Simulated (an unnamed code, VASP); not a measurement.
**One calculation of F, two programs**

```xyz
4
Lattice="2.9440 -1.8712 0.3107 2.9440 1.8712 0.3107 -0.8733 0.0000 7.0482" Properties=species:S:1:pos:R:3 pbc="T T T"
F     4.3177   -0.6143    1.2453
F     1.1336   -0.6143    2.9001
F     0.6970    0.6143    6.4242
F     3.8810    0.6143    4.7694
```

Alike in both runs: task single point; functional PBE; dispersion D3(BJ); k mesh 8 × 8 × 4; occupations gaussian, width 0.05 eV; no spin polarisation.

|  | VASP | unnamed code |
| --- | --- | --- |
| version | VASP 6.6.1 | unnamed code |
| potentials or method | VASP PAW PBE potentials, release 64 (F) | scalar-relativistic, plane waves, PAW |
| plane-wave cutoff (eV) | 520 | 520 |
| valence electrons in the cell | 28 | 28 |

VASP gave:

| Quantity | Value |
| --- | --- |
| gap on the k mesh at the Fermi level (eV) | 0.78 |
| least direct gap on the mesh (eV) | 0.78 |
| pressure (GPa) | -9.9 |
| traceless stress, the component that is largest in VASP (GPa) | -13.39 |
| rms of the force components (eV/Å) | 2.044 |

**Question.** Which values does the unnamed code return?

**Answer.** gap on the k mesh at the Fermi level (eV): 0.81; least direct gap on the mesh (eV): 0.81; pressure (GPa): -9.6; traceless stress, the component that is largest in VASP (GPa): -13.71; rms of the force components (eV/Å): 2.092.

Atom by atom the forces differ by 0.049 eV/Å (rms over components).

Cost of the runs:

- unnamed code: 5.3 s of wall time on 1 thread of an Arm Neoverse V2, started by `dft run input.yaml --threads 1 --pin off --max-ram 2048MiB --backend cpu --events-out ev --progress --plain --runs-dir out`.

Each run was timed once on a host shared with other jobs, which can slow it. A time includes anything else that the run computed. The unnamed code was a development build. These times show the scale of the cost.
